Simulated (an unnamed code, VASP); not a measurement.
## Mg2C: VASP beside the unnamed code

```
Mg C
1.0
     0.00000    2.73008    2.73008
     2.73008    0.00000    2.73008
     2.73008    2.73008    0.00000
Mg C
2 1
Direct
  0.25000 0.25000 0.25000
  0.75000 0.75000 0.75000
  0.00000 0.00000 0.00000
```

Change from the starting cell: species swapped into the Si2Ir type (Fm-3m, No. 225).

Alike in both runs: functional PBE; k mesh 8 × 8 × 8; occupations gaussian, width 0.02 eV; no spin polarisation.

The unnamed code relaxed the structure, and its values are those at the end. VASP's run is a single point on that final structure, the one shown.

|  | VASP | unnamed code |
| --- | --- | --- |
| version | VASP 6.6.1 | unnamed code |
| potentials or method | VASP PAW PBE potentials, release 64 (Mg, C), cutoff 600 eV | scalar-relativistic, plane waves, PAW |
| valence electrons in the cell | 8 | 24 |

|  | VASP | unnamed code | unnamed code less VASP |
| --- | --- | --- | --- |
| gap on the k mesh at the Fermi level (eV) | 0.73 | 0.74 | +0.010 |
| least direct gap on the mesh (eV) | 1.36 | 1.36 | +0.002 |
| pressure (GPa) | -0.3 | 0.0 | +0.24 |

The functional is the same, so the differences come from potentials, cutoffs and numerics. VASP's potentials hold 8 valence electrons a cell and the unnamed code's 24, so a difference there can come from the potentials and not from the codes.

Run times:

|  | VASP | unnamed code |
| --- | --- | --- |
| wall time | not given | 3.2 s |
| run on | 1 core | 1 thread |
| processor | Intel Xeon 8259CL | Arm Neoverse V2 |
| launch command | `mpirun -np 1 vasp_std > vasp.out` | `dft run input.yaml --threads 1 --pin off --max-ram 2560MiB --backend cpu --events-out ev --progress --plain --runs-dir out` |

Each run was timed once on a shared host, so it is rough. The unnamed code's time covers its whole relaxation, of 3 steps. The unnamed code was a development build. These times show the scale of the cost.
